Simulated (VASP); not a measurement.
Here is a VASP 6.6.1 calculation.

The input INCAR:

```
SYSTEM = Mg9O8
  PREC = Accurate
  ENCUT = 520
  EDIFF = 1E-6
  ISMEAR = -1
  SIGMA = 0.05
  LREAL = .FALSE.
  LASPH = .TRUE.
  NELM = 120
  ALGO = Normal
  ISIF = 2
  LWAVE = .FALSE.
  LCHARG = .FALSE.
  GGA = PE
  IVDW = 12
  NBANDS = 47
  GGA_COMPAT = .FALSE.
```

KPOINTS

```
Automatic mesh
0
G
  2 2 2
  0 0 0
```

Contents of POSCAR:

```
Mg9O8
1.0
    0.0000000000      4.1988000000      4.1988000000
    4.1988000000      0.0000000000      4.1988000000
    4.1988000000      4.1988000000      0.0000000000
Mg O
9 8
Direct
    0.0166033152     -0.0077310184     -0.0043583881
   -0.1467109650      0.0489909022      0.5488689626
    0.0166755978      0.4957234210     -0.0043985186
    0.0166619034      0.4957537868      0.4921084596
    0.5181161284      0.0033061827     -0.0245813089
    0.5180882633      0.0032959417      0.5032235401
    0.5230219348      0.4923924693     -0.0076980328
    0.5181180337      0.4754994284      0.5032294941
    0.2715659236      0.9095336763      0.4094365057
    0.2930740926      0.2635558969      0.2217232304
    0.2662223731      0.2446504954      0.7445802372
    0.2931141040      0.7217651472      0.2216789321
    0.2930643279      0.7218139707      0.7634696818
    0.7451586167      0.2607256835      0.2335514909
    0.7452237544      0.2606867438      0.7605986234
    0.7371371582      0.7544309088      0.2542977756
    0.7451590931      0.7336460417      0.7606335143
```

Potentials or basis: VASP PAW PBE potentials, release 64 (Mg, O).

Command:

```sh
$ cat potpaw_PBE.64/Mg/POTCAR potpaw_PBE.64/O/POTCAR > POTCAR
$ mpirun -np 1 vasp_std > vasp.out
```

Problem. Estimate the largest force.

Solution. 0.138 eV/Å.

Problem. Estimate the dispersion energy per atom.

Solution. -0.336 eV.

Problem. Estimate the band gap on the k mesh.

Solution. 0.34 eV.

Problem. Predict the pressure.

Solution. 39.1 GPa.

Forces in eV/Å, atoms in the order of the input:
```
Mg  -0.015  0.014  0.003
Mg  -0.080  0.080  0.079
Mg  -0.003  0.011  0.011
Mg  -0.013  0.003  0.011
Mg   0.005 -0.015 -0.005
Mg   0.016 -0.006 -0.006
Mg  -0.002  0.003  0.003
Mg   0.006 -0.007 -0.014
Mg   0.071 -0.069 -0.070
O   -0.005  0.005  0.019
O   -0.001  0.003  0.004
O   -0.019  0.006  0.006
O   -0.005  0.019  0.005
O    0.012  0.002 -0.010
O   -0.001 -0.012 -0.011
O    0.023 -0.028 -0.029
O    0.011 -0.010  0.003
```

Caveat: the k points lie up to 0.65 Å⁻¹ apart.

Run time: the PBE+D3(BJ) single point behind this (17 atoms in its input) took 2.2 min of wall time on one MPI rank of Intel Xeon 8481C. The host was shared with other jobs, which can slow a run.
